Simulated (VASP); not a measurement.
A run of VASP 6.6.1 is set up as follows.

The input INCAR:

```
SYSTEM = InGaAs2
ALGO = Normal
EDIFF = 1E-6
ENCUT = 400
GGA = PS
GGA_COMPAT = .False.
ISIF = 2
ISMEAR = -1
LASPH = .True.
LCHARG = .False.
LREAL = .False.
LWAVE = .False.
NBANDS = 106
NELM = 120
PREC = Accurate
SIGMA = 0.05
```

File KPOINTS:

```
k-points
0
Gamma
  6 6 1
  0 0 0
```

POSCAR

```
InGaAs2
1.0
    2.8300000000      2.8300000000      0.0000000000
   -2.8300000000      2.8300000000      0.0000000000
    0.0000000000      0.0000000000     30.1696010000
Ga In As
5 5 10
Direct
    0.0000000000      0.0000000000      0.0000000000
    0.0000000000      0.0000000000      0.1876060000
    0.0000000000      0.0000000000      0.3752120000
    0.5000000000      0.5000000000      0.0938030000
    0.5000000000      0.5000000000      0.2814090000
    0.0000000000      0.0000000000      0.5752120000
    0.0000000000      0.0000000000      0.7876060000
    0.5000000000      0.5000000000      0.4690150000
    0.5000000000      0.5000000000      0.6814090000
    0.5000000000      0.5000000000      0.8938030000
    0.5000000000      0.0000000000      0.0469020000
    0.5000000000      0.0000000000      0.2345080000
    0.5000000000      0.0000000000      0.4221140000
    0.5000000000      0.0000000000      0.6283110000
    0.5000000000      0.0000000000      0.8407050000
    0.0000000000      0.5000000000      0.1407050000
    0.0000000000      0.5000000000      0.3283110000
    0.0000000000      0.5000000000      0.5221140000
    0.0000000000      0.5000000000      0.7345080000
    0.0000000000      0.5000000000      0.9469020000
```

Potentials or basis: VASP PAW PBE potentials, release 64 (Ga_d, In_d, As).

Run with:

```console
$ cat potpaw_PBE.64/Ga_d/POTCAR potpaw_PBE.64/In_d/POTCAR potpaw_PBE.64/As/POTCAR > POTCAR
$ mpirun -np 1 vasp_std > vasp.out
```

Task: What does it give for the pressure?

Result: 3.6 GPa.

Task: Predict the largest force.

Result: 1.681 eV/Å.

Forces in eV/Å, atoms in the order of the input:
```
Ga   0.000  0.000 -1.053
Ga   0.000  0.000  0.004
Ga   0.000  0.000 -0.103
Ga   0.000  0.000  0.019
Ga   0.000  0.000 -0.004
In   0.000  0.000 -0.030
In   0.000  0.000  0.006
In   0.000  0.000  1.422
In   0.000  0.000 -0.008
In   0.000  0.000  0.088
As   0.000  0.000 -0.096
As   0.000  0.000  0.000
As   0.000  0.000 -1.681
As   0.000  0.000  0.012
As   0.000  0.000 -0.012
As   0.000  0.000 -0.004
As   0.000  0.000  0.005
As   0.000  0.000  0.106
As   0.000  0.000  0.000
As   0.000  0.000  1.329
```

Caveat: the PAW data sets were made with another functional, which shifts forces and pressure a little.

Timing: the PBEsol single point behind this (20 atoms in its input) took 27 min of wall time on one MPI rank of Intel Xeon 8259CL. The host was shared, so the time is rough.
